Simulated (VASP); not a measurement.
## BiTe3: relaxation of cell and atoms with PBE

The system is BiTe3.

```
Bi Te
1.0
     5.93300    0.00000    0.00000
    -2.96650    5.13813    0.00000
     0.00000    0.00000   10.39001
Bi Te
2 6
Cartesian
  0.0000 0.0000 6.9784
  0.0000 0.0000 3.4116
  2.9665 0.0000 5.1950
  -1.4833 2.5691 5.1950
  1.4833 2.5691 5.1950
  0.0000 3.4254 10.3366
  2.9665 1.7127 0.0534
  0.0000 0.0000 0.0000
```

The cell was generated, and may not be a known phase.

| Item | Value |
| --- | --- |
| Program | VASP 6.6.1 |
| Task | relaxation of cell and atoms |
| Functional | PBE |
| Potentials or basis | VASP PAW PBE potentials, release 64 (Bi_d, Te) |
| Cutoff | 600 eV |
| k mesh | 3 × 3 × 2 |
| Occupations | gaussian, width 0.2 eV |
| Spin | no spin polarisation |
| Dipole correction | no |
| Further INCAR settings | ALGO = Normal; EDIFF = 1e-06; IBRION = 2; EDIFFG = -0.08; NSW = 36; ISIF = 3 |

```json
{
  "Relaxed volume": "37.06 Å³/atom",
  "Relaxed cell": "a = 6.094 Å, b = 6.094 Å, c = 9.219 Å, α = 90.00°, β = 90.00°, γ = 120.00°",
  "Space group after relaxing (to 0.1 Å)": "P-3m1 (No. 164)",
  "Energy gained by relaxing": "107.3 meV/atom",
  "Ionic steps": "15",
  "Pressure after relaxing": "0.2 GPa",
  "Largest force after relaxing": "0.073 eV/Å",
  "Band gap on the k mesh": "zero (bands 33 and 34 overlap by 1.08 eV)"
}
```

Forces in eV/Å, atoms in the order of the input:
```
Bi   0.000  0.000 -0.073
Bi   0.000  0.000  0.073
Te   0.000  0.000  0.000
Te   0.000  0.000  0.000
Te   0.000  0.000  0.000
Te   0.000  0.000  0.055
Te   0.000  0.000 -0.055
Te   0.000  0.000  0.000
```

Stress tensor (GPa, compression positive):
```
0.29 0.00 0.00
0.00 0.29 0.00
0.00 0.00 0.05
```

The path:
| step | energy change (eV) | largest force (eV/Å) | pressure (GPa) | volume (Å³) |
| --- | --- | --- | --- | --- |
| 1 | 0.0000 | 0.5030 | 0.00 | 316.73 |
| 2 | -0.5480 | 0.4259 | -1.25 | 316.12 |
| 3 | -0.7071 | 0.3263 | -1.70 | 314.95 |
| 4 | -0.7193 | 0.2946 | -1.76 | 314.51 |
| 5 | -0.7773 | 0.2834 | 0.84 | 291.96 |
| 6 | -0.8079 | 0.1021 | -0.22 | 299.89 |
| 7 | -0.8164 | 0.1219 | -0.01 | 298.73 |
| 8 | -0.8165 | 0.1247 | 0.02 | 298.57 |
| 9 | -0.8184 | 0.1336 | 0.01 | 298.65 |
| 10 | -0.8245 | 0.1537 | -0.03 | 298.90 |
| 11 | -0.8375 | 0.1606 | -0.12 | 299.39 |
| 12 | -0.8543 | 0.1794 | -0.30 | 300.38 |
| 13 | -0.8559 | 0.1688 | -0.25 | 299.99 |
| 14 | -0.8590 | 0.1385 | -0.10 | 298.82 |
| 15 | -0.8581 | 0.0731 | 0.21 | 296.48 |

Final structure:
```
Bi Te
1.0
     6.09387    0.00000    0.00000
    -3.04694    5.27745    0.00000
     0.00000    0.00000    9.21903
Bi Te
2 6
Direct
  0.00000 0.00000 0.66675
  0.00000 0.00000 0.33325
  0.50000 0.00000 0.50000
  0.00000 0.50000 0.50000
  0.50000 0.50000 0.50000
  0.33333 0.66667 0.96859
  0.66667 0.33333 0.03141
  0.00000 0.00000 0.00000
```

Levels at points of the mesh, in eV from the Fermi level:
| k point | band 30 | band 31 | band 32 | band 33 | band 34 | band 35 | band 36 | band 37 |
| --- | --- | --- | --- | --- | --- | --- | --- | --- |
| (0.00, 0.00, 0.00) | -0.59 | -0.50 | -0.45 | -0.45 | -0.16 | 1.69 | 1.69 | 2.25 |
| (0.00, 0.00, 0.50) | -0.52 | -0.14 | -0.11 | -0.11 | 1.32 | 1.41 | 1.41 | 2.23 |

It took 19 min on 1 thread of Intel(R) Xeon(R) Platinum 8259CL CPU @ 2.50GHz (Skylake/Cascade Lake), with other jobs on the host, peak memory 0.53 GiB.

Caveat: the k points lie up to 0.40 Å⁻¹ apart in the final cell, too coarse for converged energies and pressures of a metal; spin-orbit coupling is left out, which moves the levels of the heavy elements; the relaxation stopped at a loose force limit of 0.08 eV/Å, so its end isn't a converged minimum.
